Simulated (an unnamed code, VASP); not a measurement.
One calculation of Sb, two programs

```
Sb
1.0
     3.12240    0.00000    0.00000
     0.00000    4.34752    0.00000
    -0.03891    0.00000    4.40585
Sb
2
Direct
  0.01139 0.25000 0.24117
  0.98861 0.75000 0.75883
```

Alike in both runs: functional LDA; k mesh 5 × 4 × 4; occupations fermi-dirac, width 0.05 eV; no spin polarisation.

```csv
,VASP,unnamed code
version,VASP 6.6.1,unnamed code
potentials or method,"VASP PAW LDA potentials, release 64 (Sb)",unnamed-code PAW
plane-wave cutoff (eV),520,420
valence electrons in the cell,10,30
task,single point,projected density of states
```

|  | VASP | unnamed code | unnamed code less VASP |
| --- | --- | --- | --- |
| gap on the k mesh at the Fermi level (eV) | none | none | - |
| pressure (GPa) | -3.1 | -3.2 | -0.17 |
| traceless stress, the component that is largest in VASP (GPa) | -1.44 | -1.45 | -0.002 |
| rms of the force components (eV/Å) | 0.122 | 0.115 | -0.0071 |

LDA's correlation is that of Perdew and Zunger in VASP and of Perdew and Wang (1992) in the unnamed code. Atom by atom the forces differ by 0.007 eV/Å (rms over components). A gap of «none» marks a metal or a gap that the smearing closes. VASP's potentials hold 10 valence electrons a cell and the unnamed code's 30, so a difference there can come from the potentials and not from the codes.

The k mesh is coarse, so the values compare programs but aren't converged. Neither program's run includes spin-orbit coupling.

Run times:

- unnamed code: 3.2 s of wall time on 2 threads of an Arm Neoverse V2, started by `dft run input.yaml --threads 2 --pin off --max-ram 5632MiB --backend cpu --events-out ev --progress --plain --runs-dir out`.

Each time is that of a single run on a host shared with other jobs, which can slow it. A time includes anything else that the run computed. The unnamed code was a development build. These times show the scale of the cost.
